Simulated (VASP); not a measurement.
# BaTiO3 (P4mm) in VASP: single point with HSE06

Aim: the single point of BaTiO3 with HSE06.

Everything below comes from runs of VASP 6.6.1. Logs are shortened: lines on timing, memory, paths and dates and some standing lists are left out, and cuts for length are marked.

### Step 1. The cell of the first run

The structure is tetragonal, space group P4mm (No. 99). Conventional cell: a = 3.972 Å, b = 3.972 Å, c = 4.113 Å, α = 90.00°, β = 90.00°, γ = 90.00°. Within 3.7 Å of Ba (site symmetry 4mm) lie 12 O at 2.79 to 2.93 Å and 8 Ti at 3.44 to 3.53 Å. Within 2.4 Å of Ti (site symmetry 4mm) lie 6 O at 1.82 to 2.29 Å. Within 2.6 Å of O (site symmetry 2mm) lie 2 Ti at 1.99 Å. O (site symmetry 4mm) has 2 Ti at 1.82 to 2.29 Å within 2.4 Å.

### Step 2. Single point, HSE06

Contents of POSCAR:

```
BaTiO3
1.0
    3.9720350479      0.0000000000      0.0000000000
    0.0000000000      3.9720350479      0.0000000000
    0.0000000000      0.0000000000      4.1130046760
Ba Ti O
1 1 3
Direct
    0.5000000000      0.5000000000      0.5850405723
    0.0000000000      0.0000000000      0.1031610767
    0.0000000000      0.5000000000      0.0629129848
    0.5000000000      0.0000000000      0.0629129848
    0.0000000000      0.0000000000      0.5459693716
```

Contents of INCAR.step1:

```
SYSTEM = BaTiO3
  PREC = Accurate
  ENCUT = 520
  EDIFF = 1E-5
  ISMEAR = 0
  SIGMA = 0.01
  LREAL = .FALSE.
  LASPH = .TRUE.
  NELM = 100
  ALGO = Normal
  ISIF = 2
  LWAVE = .TRUE.
  LCHARG = .FALSE.
  NBANDS = 28
  GGA = PE
  KPAR = 4
```

Contents of INCAR.step2:

```
SYSTEM = BaTiO3
  PREC = Accurate
  ENCUT = 520
  EDIFF = 1E-6
  ISMEAR = 0
  SIGMA = 0.01
  LREAL = .FALSE.
  LASPH = .TRUE.
  NELM = 100
  ALGO = Normal
  ISIF = 2
  LWAVE = .FALSE.
  LCHARG = .FALSE.
  GGA = PE
  LHFCALC = .TRUE.
  HFSCREEN = 0.2079
  PRECFOCK = Fast
  NBANDS = 28
  ISTART = 1
  KPAR = 4
```

Contents of KPOINTS:

```
regular mesh
0
G
  4 4 4
  0 0 0
```

Potentials or basis: VASP PAW PBE potentials, release 64 (Ba_sv, Ti_sv, O).

On the command line:

```console
cat potpaw_PBE.64/Ba_sv/POTCAR potpaw_PBE.64/Ti_sv/POTCAR potpaw_PBE.64/O/POTCAR > POTCAR
cp INCAR.step1 INCAR
mpirun -np 4 vasp_std > vasp.out
cp INCAR.step2 INCAR
mpirun -np 4 vasp_std > vasp.out
```

OUTCAR:

```text
SYSTEM = BaTiO3
   PREC = Accurate
   ENCUT = 520
   EDIFF = 1E-6
   ISMEAR = 0
   LREAL = .FALSE.
   LASPH = .TRUE.
   NELM = 100
   ISIF = 2
   GGA = PE
   LHFCALC = .TRUE.
   HFSCREEN = 0.2079
   PRECFOCK = Fast
   ISTART = 1

 ion  position               nearest neighbor table
   1  0.500  0.500  0.585-   3 2.79   4 2.79   4 2.79   3 2.79   5 2.81   5 2.81   5 2.81   5 2.81
                             3 2.93   4 2.93   3 2.93   4 2.93   2 3.44   2 3.44   2 3.44   2 3.44
   2  0.000  0.000  0.103-   5 1.82   4 1.99   3 1.99   3 1.99   4 1.99   5 2.29   1 3.44   1 3.44
                             1 3.44   1 3.44   1 3.53   1 3.53   1 3.53   1 3.53
   3  0.000  0.500  0.063-   2 1.99   2 1.99   1 2.79   1 2.79   1 2.93   1 2.93
   4  0.500  0.000  0.063-   2 1.99   2 1.99   1 2.79   1 2.79   1 2.93   1 2.93
   5  0.000  0.000  0.546-   2 1.82   2 2.29   1 2.81   1 2.81   1 2.81   1 2.81

  LATTYP: Found a simple tetragonal cell.
 ALAT       =     3.9720350479
 C/A-ratio  =     1.0354905298

  Lattice vectors:

 A1 = (   3.9720350479,   0.0000000000,   0.0000000000)
 A2 = (   0.0000000000,   3.9720350479,   0.0000000000)
 A3 = (   0.0000000000,   0.0000000000,   4.1130046760)

Analysis of symmetry for initial positions (statically):
=====================================================================
 Subroutine PRICEL returns:
 Original cell was already a primitive cell.

 Routine SETGRP: Setting up the symmetry group for a
 simple tetragonal supercell.

 Subroutine GETGRP returns: Found  8 space group operations
 (whereof  8 operations were pure point group operations)
 out of a pool of 16 trial point group operations.

The static configuration has the point symmetry C_4v.

Analysis of symmetry for dynamics (positions and initial velocities):
=====================================================================
 Subroutine PRICEL returns:
 Original cell was already a primitive cell.

 Routine SETGRP: Setting up the symmetry group for a
 simple tetragonal supercell.

 Subroutine GETGRP returns: Found  8 space group operations
 (whereof  8 operations were pure point group operations)
 out of a pool of 16 trial point group operations.

The dynamic configuration has the point symmetry C_4v.

 Subroutine INISYM returns: Found  8 space group operations
 (whereof  8 operations are pure point group operations),
 and found     1 'primitive' translations

----------------------------------------------------------------------------------------

                                     Primitive cell

  volume of cell :      64.8911

  direct lattice vectors                    reciprocal lattice vectors
     3.972035048  0.000000000  0.000000000     0.251760115  0.000000000  0.000000000
     0.000000000  3.972035048  0.000000000     0.000000000  0.251760115  0.000000000
     0.000000000  0.000000000  4.113004676     0.000000000  0.000000000  0.243131258

  length of vectors
     3.972035048  3.972035048  4.113004676     0.251760115  0.251760115  0.243131258

  position of ions in fractional coordinates (direct lattice)
     0.500000000  0.500000000  0.585040572
     0.000000000  0.000000000  0.103161077
     0.000000000  0.500000000  0.062912985
     0.500000000  0.000000000  0.062912985
     0.000000000  0.000000000  0.545969372

  ion indices of the primitive-cell ions
   primitive index   ion index
                 1           1
                 2           2
                 3           3
                 4           4
                 5           5

----------------------------------------------------------------------------------------

 KPOINTS: regular mesh

Automatic generation of k-mesh.
 Grid dimensions read from file:
 generate k-points for:    4    4    4

 Generating k-lattice:

  Cartesian coordinates                     Fractional coordinates (reciprocal lattice)
     0.062940029  0.000000000  0.000000000     0.250000000  0.000000000  0.000000000
     0.000000000  0.062940029  0.000000000     0.000000000  0.250000000  0.000000000
     0.000000000  0.000000000  0.060782814     0.000000000  0.000000000  0.250000000

  Length of vectors
     0.062940029  0.062940029  0.060782814

  Shift w.r.t. Gamma in fractional coordinates (k-lattice)
     0.000000000  0.000000000  0.000000000

 Subroutine IBZKPT returns following result:
 ===========================================

 Found     18 irreducible k-points:

 Following reciprocal coordinates:
            Coordinates               Weight
  0.000000  0.000000  0.000000      1.000000
  0.250000  0.000000  0.000000      4.000000
  0.500000  0.000000  0.000000      2.000000
  0.250000  0.250000  0.000000      4.000000
  0.500000  0.250000  0.000000      4.000000
  0.500000  0.500000  0.000000      1.000000
[... 10 lines left out ...]
  0.500000  0.250000  0.500000      4.000000
  0.500000  0.500000  0.500000      1.000000
   k-points           NKPTS =     18   k-points in BZ     NKDIM =     64   number of bands    NBANDS=     28
   number of dos      NEDOS =    301   number of ions     NIONS =      5
   total plane-waves  NPLWV =  28800
   dimension x,y,z NGX =    30 NGY =   30 NGZ =   32
   dimension x,y,z NGXF=    60 NGYF=   60 NGZF=   64
   ions per type =               1   1   3
   NGX,Y,Z   is equivalent  to a cutoff of  12.56, 12.56, 12.93 a.u.
   NGXF,Y,Z  is equivalent  to a cutoff of  25.11, 25.11, 25.87 a.u.
 SYSTEM =  BaTiO3
   PREC   = accura    normal or accurate (medium, high low for compatibility)
   ISTART =      1    job   : 0-new  1-cont  2-samecut
   ICHARG =      0    charge: 1-file 2-atom 10-const
   ISPIN  =      1    spin polarized calculation?
   LNONCOLLINEAR =      F non collinear calculations
   LSORBIT =      F    spin-orbit coupling
   LASPH  =      T    aspherical Exc in radial PAW
   ENCUT  =  520.0 eV  38.22 Ry    6.18 a.u.   7.39  7.39  7.65*2*pi/ulx,y,z
   NELM   =    100;   NELMIN=  2; NELMDL=  0     # of ELM steps
   EDIFF  = 0.1E-05   stopping-criterion for ELM
   LREAL  =      F    real-space projection
   EDIFFG = 0.1E-04   stopping-criterion for IOM
   NSW    =      0    number of steps for IOM
   IBRION =     -1    ionic relax: 0-MD 1-quasi-New 2-CG
   NFREE  =      0    steps in history (QN), initial steepest desc. (CG)
   ISIF   =      2    stress and relaxation
   ISYM   =      3    0-nonsym 1-usesym 2-fastsym
   POTIM  = 0.5000    time-step for ionic-motion
   TEBEG  =    0.0;   TEEND  =   0.0 temperature during run
   PSTRESS=    0.0 pullay stress
   NELECT =      40.0000    total number of electrons
   NUPDOWN=      -1.0000    fix difference up-down
   EMIN   =  10.00;   EMAX   =-10.00  energy-range for DOS
   EFERMI =   0.00;   METHOD = LEGACY
   ISMEAR =     0;   SIGMA  =   0.01  broadening in eV -4-tet -1-fermi 0-gaus
   EFERMI_NEDOS =   21; number of points for ismear=-14 and -15
   IALGO  =     38    algorithm
   IMIX   =      1    mixing-type and parameters
     AMIX     =   0.40;   BMIX     =  1.00
     AMIX_MAG =   1.60;   BMIX_MAG =  1.00
  volume/ion in A,a.u.               =      12.98        87.58
  Fermi-wavevector in a.u.,A,eV,Ry     =   1.393263  2.632885 26.411375  1.941181
  Thomas-Fermi vector in A             =   2.516926
   LORBIT       =      0    0 simple, 1 ext, 2 COOP (PROOUT), +10 PAW based schemes
   GGA     = PE    functional components
   LHFCALC =     T    Hartree Fock is set to
   PRECFOCK=fast      Normal, Fast or Accurate (Low or Medium for compatibility)
   ENCUT4O =  -1.0   cutoff for four orbital integrals eV
   NKREDX  =     1    reduce k-point grid by
   NKREDY  =     1    reduce k-point grid by
   NKREDZ  =     1    reduce k-point grid by
   AEXX    =    0.2500 exact exchange contribution
   HFSCREEN=    0.2079 screening length (either q_TF or 0.3 A-1)
   HFSCREENC=   0.2079 screening length for correlation (either q_TF or 0.3 A-1)
   ENCUTFOCK=  -1.0 apply spherical cutoff to Coloumb kernel
   IVDW    =     0    specifies the selected vdW correction
   LEPSILON=     F    determine dielectric tensor
   LRPA    =     F    only Hartree local field effects (RPA)
 non-spin polarized calculation
 Gauss-broadening in eV      SIGMA  =   0.01
  energy-cutoff  :      520.00
  volume of cell :       64.89
 maximum number of plane-waves:      1767
 NGX is ok and might be reduce to    30

 number of electron      39.9999987 magnetization

 Free energy of the ion-electron system (eV)
  ---------------------------------------------------
  ext. energy  EPLUGINS =         0.00000000
  ---------------------------------------------------
  free energy    TOTEN  =       -48.44042967 eV

  energy without entropy =      -48.44042967  energy(sigma->0) =      -48.44042967

 E-fermi :   2.9216     XC(G=0):  -9.1901

 val. band max:        2.8697785829   @ k =   0.5000   0.5000   0.5000
 cond. band min:       6.1212766155   @ k =   0.0000   0.0000   0.0000
 fundamental gap:      3.2514980326
 Fermi energy:         2.9215559372

 k-point     1 :       0.0000    0.0000    0.0000
  band No.  band energies     occupation
      1     -58.0690      2.00000
      2     -32.7317      2.00000
      3     -32.6135      2.00000
      4     -32.6135      2.00000
      5     -23.5061      2.00000
      6     -15.7783      2.00000
[... 20 lines left out ...]
     27       9.4800      0.00000
     28      11.5294      0.00000

 k-point     2 :       0.2500    0.0000    0.0000
  band No.  band energies     occupation
      1     -58.0685      2.00000
      2     -32.7300      2.00000
      3     -32.6425      2.00000
      4     -32.6115      2.00000
      5     -23.4345      2.00000
      6     -15.8496      2.00000
[... 20 lines left out ...]
     27      10.5848      0.00000
     28      12.7037      0.00000

 k-point     3 :       0.5000    0.0000    0.0000
  band No.  band energies     occupation
      1     -58.0679      2.00000
      2     -32.7282      2.00000
      3     -32.6713      2.00000
      4     -32.6096      2.00000
      5     -23.3605      2.00000
      6     -16.0058      2.00000
[... 430 lines left out ...]
      3     -32.6658      2.00000
      4     -32.6355      2.00000
      5     -23.2542      2.00000
      6     -15.1235      2.00000
[... 20 lines left out ...]
     27      12.3497      0.00000
     28      12.9039      0.00000

 k-point    18 :       0.5000    0.5000    0.5000
  band No.  band energies     occupation
      1     -58.0664      2.00000
      2     -32.7606      2.00000
      3     -32.6636      2.00000
      4     -32.6636      2.00000
      5     -23.2137      2.00000
      6     -15.0380      2.00000
[... 20 lines left out ...]
     27      12.3857      0.00000
     28      12.4903      0.00000

------------------------ aborting loop because EDIFF is reached ----------------------------------------

  FORCE on cell =-STRESS in cart. coord.  units (eV):
  Direction    XX          YY          ZZ          XY          YZ          ZX
  --------------------------------------------------------------------------------------
  -------------------------------------------------------------------------------------
  Total       -0.1895168     -0.1895168     -0.2027442      0.0000000     -0.0000000      0.0000000
  in kB       -4.6792135     -4.6792135     -5.0058014      0.0000000     -0.0000000      0.0000000
  external PRESSURE =      -4.7880762 kB  Pullay stress =       0.0000000 kB

 VOLUME and BASIS-vectors are now :
 -----------------------------------------------------------------------------
  energy-cutoff  :      520.00
  volume of cell :       64.89
      direct lattice vectors                 reciprocal lattice vectors
     3.972035048  0.000000000  0.000000000     0.251760115  0.000000000  0.000000000
     0.000000000  3.972035048  0.000000000     0.000000000  0.251760115  0.000000000
     0.000000000  0.000000000  4.113004676     0.000000000  0.000000000  0.243131258

 POSITION                                       TOTAL-FORCE (eV/Angst)
 -----------------------------------------------------------------------------------
      1.98602      1.98602      2.40627        -0.000000     -0.000000     -0.008157
      0.00000      0.00000      0.42430         0.000000     -0.000000      0.209333
      0.00000      1.98602      0.25876         0.000000     -0.000000      0.019672
      1.98602      0.00000      0.25876         0.000000      0.000000      0.019672
      0.00000      0.00000      2.24557         0.000000     -0.000000     -0.240519
 -----------------------------------------------------------------------------------
    total drift:                                0.000000      0.000000      0.000038

  FREE ENERGIE OF THE ION-ELECTRON SYSTEM (eV)
  ---------------------------------------------------
  free  energy   TOTEN  =       -48.4404296745 eV

  energy  without entropy=      -48.4404296745  energy(sigma->0) =      -48.44042967
```

Wall time 9.3 min (4 MPI ranks of AMD EPYC 7R13 (Zen 3), shared host); peak memory 0.28 GiB.

What came out:

```
Free energy            : -48.4404 eV
Pressure               : -0.5 GPa
Largest force          : 0.241 eV/Å
Band gap on the k mesh : 3.25 eV (least direct gap 3.73 eV)
```

Forces on the atoms (eV/Å):
```
Ba   0.000  0.000 -0.008
Ti   0.000  0.000  0.209
O    0.000  0.000  0.020
O    0.000  0.000  0.020
O    0.000  0.000 -0.241
```

Levels at points of the mesh, in eV from the valence-band top:
```tsv
k point	band 16	band 17	band 18	band 19	band 20	band 21	band 22	band 23	band 24	band 25
(0.00, 0.00, 0.00)	-1.69	-1.37	-0.73	-0.48	-0.48	3.25	3.75	3.75	5.51	5.68
(0.50, 0.00, 0.00)	-2.12	-2.06	-1.80	-1.46	-1.26	3.88	5.14	5.21	5.57	7.31
(0.50, 0.50, 0.00)	-3.14	-2.17	-1.17	-1.17	-0.07	5.25	5.25	5.72	5.84	9.32
(0.00, 0.00, 0.50)	-2.24	-2.21	-2.10	-0.77	-0.77	3.41	5.13	5.13	5.51	7.63
(0.50, 0.00, 0.50)	-2.85	-2.01	-1.15	-1.09	-0.42	5.15	5.18	5.54	6.41	9.18
(0.50, 0.50, 0.50)	-2.71	-2.71	-0.35	-0.35	0.00	5.81	5.81	5.93	7.81	8.12
```

Caveat: the PAW data sets were made with another functional, which shifts forces and pressure a little; spin-orbit coupling is left out, which moves the levels of the heavy elements. A k mesh can miss the band edges.
